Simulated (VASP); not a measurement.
# CaS (Fm-3m) in VASP: a series of runs

CaS is run at these levels: PBEsol; tasks: single point.

Everything below comes from runs of VASP 6.6.1. Logs are shortened: lines on timing, memory, paths and dates and some standing lists are left out, and cuts for length are marked.

## Step 1: The cell of the first run

It takes space group Fm-3m (No. 225, cubic). Conventional cell: a = 5.686 Å, b = 5.686 Å, c = 5.686 Å, α = 90.00°, β = 90.00°, γ = 90.00°. Ca (site symmetry m-3m) has 6 S at 2.84 Å within 3.7 Å. Within 3.7 Å of S (site symmetry m-3m) lie 6 Ca at 2.84 Å.

## Step 2: Single point, PBEsol

File INCAR:

```
SYSTEM = CaS
  PREC = Accurate
  ENCUT = 500
  EDIFF = 1E-6
  ISMEAR = -1
  SIGMA = 0.03
  LREAL = .False.
  LASPH = .True.
  NELM = 120
  ALGO = Normal
  ISIF = 2
  LWAVE = .False.
  LCHARG = .False.
  GGA = PS
  NBANDS = 15
  GGA_COMPAT = .False.
```

File KPOINTS:

```
Automatic mesh
0
Gamma
  7 7 7
  0 0 0
```

File POSCAR:

```
CaS
1.0
    0.0000000000      2.8430000000      2.8430000000
    2.8430000000      0.0000000000      2.8430000000
    2.8430000000      2.8430000000      0.0000000000
Ca S
1 1
Direct
    0.0000000000      0.0000000000      0.0000000000
    0.5000000000      0.5000000000      0.5000000000
```

Potentials or basis: VASP PAW PBE potentials, release 64 (Ca_sv, S).

Started as:

```console
cat potpaw_PBE.64/Ca_sv/POTCAR potpaw_PBE.64/S/POTCAR > POTCAR
mpirun -np 1 vasp_std > vasp.out
```

OUTCAR:

```text
SYSTEM = CaS
   PREC = Accurate
   ENCUT = 500
   EDIFF = 1E-6
   ISMEAR = -1
   LREAL = .False.
   LASPH = .True.
   NELM = 120
   ISIF = 2
   GGA = PS

 ion  position               nearest neighbor table
   1  0.000  0.000  0.000-   2 2.84   2 2.84   2 2.84   2 2.84   2 2.84   2 2.84
   2  0.500  0.500  0.500-   1 2.84   1 2.84   1 2.84   1 2.84   1 2.84   1 2.84

  LATTYP: Found a face centered cubic cell.
 ALAT       =     5.6860000000

  Lattice vectors:

 A1 = (   0.0000000000,   2.8430000000,   2.8430000000)
 A2 = (   2.8430000000,   0.0000000000,   2.8430000000)
 A3 = (   2.8430000000,   2.8430000000,   0.0000000000)

Analysis of symmetry for initial positions (statically):
=====================================================================
 Subroutine PRICEL returns:
 Original cell was already a primitive cell.

 Routine SETGRP: Setting up the symmetry group for a
 face centered cubic supercell.

 Subroutine GETGRP returns: Found 48 space group operations
 (whereof 48 operations were pure point group operations)
 out of a pool of 48 trial point group operations.

The static configuration has the point symmetry O_h .

Analysis of symmetry for dynamics (positions and initial velocities):
=====================================================================
 Subroutine PRICEL returns:
 Original cell was already a primitive cell.

 Routine SETGRP: Setting up the symmetry group for a
 face centered cubic supercell.

 Subroutine GETGRP returns: Found 48 space group operations
 (whereof 48 operations were pure point group operations)
 out of a pool of 48 trial point group operations.

The dynamic configuration has the point symmetry O_h .

 Subroutine INISYM returns: Found 48 space group operations
 (whereof 48 operations are pure point group operations),
 and found     1 'primitive' translations

----------------------------------------------------------------------------------------

                                     Primitive cell

  volume of cell :      45.9579

  direct lattice vectors                    reciprocal lattice vectors
     0.000000000  2.843000000  2.843000000    -0.175870559  0.175870559  0.175870559
     2.843000000  0.000000000  2.843000000     0.175870559 -0.175870559  0.175870559
     2.843000000  2.843000000  0.000000000     0.175870559  0.175870559 -0.175870559

  length of vectors
     4.020609158  4.020609158  4.020609158     0.304616744  0.304616744  0.304616744

  position of ions in fractional coordinates (direct lattice)
     0.000000000  0.000000000  0.000000000
     0.500000000  0.500000000  0.500000000

  ion indices of the primitive-cell ions
   primitive index   ion index
                 1           1
                 2           2

----------------------------------------------------------------------------------------

 KPOINTS: Automatic mesh

Automatic generation of k-mesh.
 Grid dimensions read from file:
 generate k-points for:    7    7    7

 Generating k-lattice:

  Cartesian coordinates                     Fractional coordinates (reciprocal lattice)
    -0.025124366  0.025124366  0.025124366     0.142857143  0.000000000  0.000000000
     0.025124366 -0.025124366  0.025124366     0.000000000  0.142857143  0.000000000
     0.025124366  0.025124366 -0.025124366     0.000000000  0.000000000  0.142857143

  Length of vectors
     0.043516678  0.043516678  0.043516678

  Shift w.r.t. Gamma in fractional coordinates (k-lattice)
     0.000000000  0.000000000  0.000000000

 Subroutine IBZKPT returns following result:
 ===========================================

 Found     20 irreducible k-points:

 Following reciprocal coordinates:
            Coordinates               Weight
  0.000000  0.000000  0.000000      1.000000
  0.142857  0.000000  0.000000      8.000000
  0.285714  0.000000  0.000000      8.000000
  0.428571  0.000000  0.000000      8.000000
  0.142857  0.142857  0.000000      6.000000
  0.285714  0.142857  0.000000     24.000000
[... 12 lines left out ...]
 -0.428571  0.428571  0.142857     24.000000
 -0.285714  0.428571  0.142857     24.000000
   k-points           NKPTS =     20   k-points in BZ     NKDIM =     20   number of bands    NBANDS=     15
   number of dos      NEDOS =    301   number of ions     NIONS =      2
   total plane-waves  NPLWV =  27000
   dimension x,y,z NGX =    30 NGY =   30 NGZ =   30
   dimension x,y,z NGXF=    60 NGYF=   60 NGZF=   60
   ions per type =               1   1
   NGX,Y,Z   is equivalent  to a cutoff of  12.40, 12.40, 12.40 a.u.
   NGXF,Y,Z  is equivalent  to a cutoff of  24.81, 24.81, 24.81 a.u.
 SYSTEM =  CaS
   PREC   = accura    normal or accurate (medium, high low for compatibility)
   ISTART =      0    job   : 0-new  1-cont  2-samecut
   ICHARG =      2    charge: 1-file 2-atom 10-const
   ISPIN  =      1    spin polarized calculation?
   LNONCOLLINEAR =      F non collinear calculations
   LSORBIT =      F    spin-orbit coupling
   LASPH  =      T    aspherical Exc in radial PAW
   ENCUT  =  500.0 eV  36.75 Ry    6.06 a.u.   7.33  7.33  7.33*2*pi/ulx,y,z
   NELM   =    120;   NELMIN=  2; NELMDL= -5     # of ELM steps
   EDIFF  = 0.1E-05   stopping-criterion for ELM
   LREAL  =      F    real-space projection
[... 7 lines left out ...]
   TEBEG  =    0.0;   TEEND  =   0.0 temperature during run
   PSTRESS=    0.0 pullay stress
   NELECT =      16.0000    total number of electrons
   NUPDOWN=      -1.0000    fix difference up-down
   EMIN   =  10.00;   EMAX   =-10.00  energy-range for DOS
   EFERMI =   0.00;   METHOD = LEGACY
   ISMEAR =    -1;   SIGMA  =   0.03  broadening in eV -4-tet -1-fermi 0-gaus
   EFERMI_NEDOS =   21; number of points for ismear=-14 and -15
   IALGO  =     38    algorithm
   IMIX   =      4    mixing-type and parameters
     AMIX     =   0.40;   BMIX     =  1.00
     AMIX_MAG =   1.60;   BMIX_MAG =  1.00
  volume/ion in A,a.u.               =      22.98       155.07
  Fermi-wavevector in a.u.,A,eV,Ry     =   1.151670  2.176340 18.045996  1.326343
  Thomas-Fermi vector in A             =   2.288326
   LORBIT       =      0    0 simple, 1 ext, 2 COOP (PROOUT), +10 PAW based schemes
   GGA     = PS    functional components
   LHFCALC =     F    Hartree Fock is set to
   AEXX    =    0.0000 exact exchange contribution
   IVDW    =     0    specifies the selected vdW correction
   LEPSILON=     F    determine dielectric tensor
   LRPA    =     F    only Hartree local field effects (RPA)
 non-spin polarized calculation
  energy-cutoff  :      500.00
  volume of cell :       45.96
 maximum number of plane-waves:      1211
 NGX is ok and might be reduce to    30

 number of electron      16.0000004 magnetization

 Free energy of the ion-electron system (eV)
  ---------------------------------------------------
  ext. energy  EPLUGINS =         0.00000000
  ---------------------------------------------------
  free energy    TOTEN  =       -10.91123270 eV

  energy without entropy =      -10.91123270  energy(sigma->0) =      -10.91123270

 E-fermi :   3.2886     XC(G=0):  -9.5265

 val. band max:        2.6824857757   @ k =   0.0000   0.0000   0.0000
 cond. band min:       4.9725205090   @ k =   0.4286   0.4286   0.0000
 fundamental gap:      2.2900347334
 Fermi energy:         3.2885606354

 k-point     1 :       0.0000    0.0000    0.0000
  band No.  band energies     occupation
      1     -36.2962      2.00000
      2     -17.3586      2.00000
      3     -17.3586      2.00000
      4     -17.3586      2.00000
      5      -8.6632      2.00000
      6       2.6825      2.00000
      7       2.6825      2.00000
      8       2.6825      2.00000
      9       6.6805      0.00000
     10       6.7684      0.00000
     11       6.7684      0.00000
     12       6.7684      0.00000
     13       7.4011      0.00000
     14       7.4011      0.00000
     15      13.3303      0.00000

 k-point     2 :       0.1429    0.0000    0.0000
  band No.  band energies     occupation
      1     -36.2939      2.00000
      2     -17.3931      2.00000
      3     -17.3612      2.00000
      4     -17.3612      2.00000
      5      -8.5192      2.00000
      6       1.8310      2.00000
      7       2.3891      2.00000
      8       2.3891      2.00000
      9       6.7459      0.00000
     10       7.0685      0.00000
     11       7.0685      0.00000
     12       7.6815      0.00000
     13       7.9378      0.00000
     14       7.9378      0.00000
     15      13.5321      0.00000

 k-point     3 :       0.2857    0.0000    0.0000
  band No.  band energies     occupation
      1     -36.2888      2.00000
      2     -17.4687      2.00000
      3     -17.3671      2.00000
      4     -17.3671      2.00000
      5      -8.1741      2.00000
      6       0.4900      2.00000
      7       1.8717      2.00000
      8       1.8717      2.00000
      9       6.9440      0.00000
     10       7.8124      0.00000
     11       7.8124      0.00000
     12       9.1223      0.00000
     13       9.1955      0.00000
     14       9.1955      0.00000
     15      12.8508      0.00000
[... 271 lines left out ...]
 k-point    19 :      -0.4286    0.4286    0.1429
  band No.  band energies     occupation
      1     -36.2808      2.00000
      2     -17.4765      2.00000
      3     -17.4221      2.00000
      4     -17.4098      2.00000
      5      -7.9505      2.00000
      6       0.4171      2.00000
      7       1.3869      2.00000
      8       1.4352      2.00000
      9       6.0052      0.00000
     10       8.4933      0.00000
     11       8.8143      0.00000
     12       9.4335      0.00000
     13       9.4960      0.00000
     14       9.9603      0.00000
     15      12.3367      0.00000

 k-point    20 :      -0.2857    0.4286    0.1429
  band No.  band energies     occupation
      1     -36.2804      2.00000
      2     -17.4560      2.00000
      3     -17.4548      2.00000
      4     -17.4061      2.00000
      5      -7.8940      2.00000
      6       0.6714      2.00000
      7       0.7525      2.00000
      8       1.3644      2.00000
      9       7.0033      0.00000
     10       7.9794      0.00000
     11       8.8304      0.00000
     12       9.2022      0.00000
     13       9.3869      0.00000
     14      11.3732      0.00000
     15      12.5760      0.00000

------------------------ aborting loop because EDIFF is reached ----------------------------------------

  FORCE on cell =-STRESS in cart. coord.  units (eV):
  Direction    XX          YY          ZZ          XY          YZ          ZX
  --------------------------------------------------------------------------------------
  -------------------------------------------------------------------------------------
  Total       -0.4178497     -0.4178497     -0.4178497      0.0000000      0.0000000     -0.0000000
  in kB      -14.5669994    -14.5669994    -14.5669994      0.0000000      0.0000000     -0.0000000
  external PRESSURE =     -14.5669994 kB  Pullay stress =       0.0000000 kB

 VOLUME and BASIS-vectors are now :
 -----------------------------------------------------------------------------
  energy-cutoff  :      500.00
  volume of cell :       45.96
      direct lattice vectors                 reciprocal lattice vectors
     0.000000000  2.843000000  2.843000000    -0.175870559  0.175870559  0.175870559
     2.843000000  0.000000000  2.843000000     0.175870559 -0.175870559  0.175870559
     2.843000000  2.843000000  0.000000000     0.175870559  0.175870559 -0.175870559

 POSITION                                       TOTAL-FORCE (eV/Angst)
 -----------------------------------------------------------------------------------
      0.00000      0.00000      0.00000         0.000000      0.000000      0.000000
      2.84300      2.84300      2.84300        -0.000000     -0.000000     -0.000000
 -----------------------------------------------------------------------------------
    total drift:                               -0.000000      0.000000      0.000000

  FREE ENERGIE OF THE ION-ELECTRON SYSTEM (eV)
  ---------------------------------------------------
  free  energy   TOTEN  =       -10.9112326954 eV

  energy  without entropy=      -10.9112326954  energy(sigma->0) =      -10.91123270
```

It took 11 s on 1 thread of AMD EPYC 7R13 (Zen 3), shared host; peak memory 0.14 GiB.

What came out:

- Free energy: -10.9112 eV
- Pressure: -1.5 GPa
- Band gap on the k mesh: 2.29 eV (least direct gap 3.09 eV)

Levels at points of the mesh, in eV from the valence-band top:
| k point | band 6 | band 7 | band 8 | band 9 | band 10 | band 11 |
| --- | --- | --- | --- | --- | --- | --- |
| (0.00, 0.00, 0.00) | 0.00 | 0.00 | 0.00 | 4.00 | 4.09 | 4.09 |

Caveat: the PAW data sets were made with another functional, which shifts forces and pressure a little; an odd mesh through Γ misses points on the zone boundary, where band edges can lie.

[end of part 1 of 2]
